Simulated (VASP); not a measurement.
Crystal: Al.

```xyz
4
Lattice="-0.0409 0.0206 2.7572 2.8485 -4.8709 -0.0759 2.7086 4.7900 -0.0052" Properties=species:S:1:pos:R:3 pbc="T T T"
Al    0.1100    0.1383    1.4122
Al    3.9682   -2.6401    1.3352
Al    4.1521    2.4154    1.2631
Al    2.8021   -0.0341    1.3415
```

* Program: VASP 6.6.1
* Task: relaxation of cell and atoms
* Functional: PBE
* Potentials or basis: VASP PAW PBE potentials, release 64 (Al)
* Cutoff: 600 eV
* k mesh: 8 × 4 × 4
* Occupations: gaussian, width 0.2 eV
* Spin: no spin polarisation

At the start: pressure 4.5 GPa; volume 18.49 Å³/atom.

Problem. Where does the relaxation end?

Solution. Over 38 steps the energy falls by 372.2 meV/atom and the volume is 16.52 Å³/atom (-10.7 %); space group P1 (No. 1, to 0.1 Å) before, Fm-3m (No. 225, to 0.1 Å).

Step by step:
```csv
step,energy change (eV),largest force (eV/Å),pressure (GPa),volume (Å³)
1,0.0000,3.1915,4.49,73.98
2,-0.5001,0.4902,-3.07,79.61
3,-0.5006,0.5562,-2.85,79.32
4,-0.6236,0.3633,-0.94,76.06
5,-0.6567,0.2824,0.96,73.78
6,-0.7553,0.3660,1.07,73.08
7,-0.8137,0.4762,1.24,72.09
8,-0.8161,0.5028,1.34,71.83
9,-0.8809,0.1646,-1.31,73.80
10,-0.8892,0.1398,-2.25,74.57
11,-0.9595,0.3072,-1.79,72.96
12,-1.1884,0.9240,0.89,67.68
13,0.7405,3.7792,33.44,55.00
14,-1.1933,1.0934,1.50,67.02
15,-1.1985,1.1838,2.41,66.14
16,-1.1990,1.1514,2.07,66.45
17,-1.2140,1.1418,2.29,66.12
18,-1.2249,1.1139,2.71,65.67
19,-1.2054,1.1083,3.97,64.71
20,-1.2270,1.1064,2.97,65.44
21,-1.2523,1.0129,2.46,65.71
22,-1.3134,0.7723,1.05,66.51
23,-1.3759,0.4842,-1.30,68.11
24,-1.3815,0.4437,-2.03,68.69
25,-1.3992,0.4341,-1.57,68.13
26,-1.4320,0.4121,0.02,66.48
27,-1.4355,0.4085,0.93,65.68
28,-1.4485,0.3506,0.69,65.77
29,-1.4670,0.2660,0.18,66.03
30,-1.4769,0.1653,-0.15,66.24
31,-1.4810,0.0904,-0.49,66.49
32,-1.4853,0.0860,0.10,66.01
33,-1.4855,0.0937,0.23,65.91
34,-1.4872,0.0704,0.04,66.07
35,-1.4878,0.0504,-0.13,66.22
36,-1.4885,0.0331,0.02,66.10
37,-1.4885,0.0340,0.01,66.11
38,-1.4888,0.0238,0.03,66.09
```

Final structure:
```yaml
crystal:
  lattice:
    - [-0.76232, 0.44332, 2.69017]
    - [2.64948, -4.79216, -1.43826]
    - [2.94328, 4.96996, 0.01790]
  atoms:
    - { symbol: Al, position: [0.49745, 0.99899, 0.99963] }
    - { symbol: Al, position: [0.50108, 0.00081, 0.50009] }
    - { symbol: Al, position: [0.49733, 0.49937, 0.00012] }
    - { symbol: Al, position: [0.50413, 0.50083, 0.50016] }
```

Timing: the PBE cell relaxation behind this (4 atoms in its input) took 17 min of wall time on one MPI rank of Intel Xeon Platinum 8488C (Sapphire Rapids). Launch command: `mpirun -np 1 vasp_std > vasp.out`. The host was shared, so the time is rough.
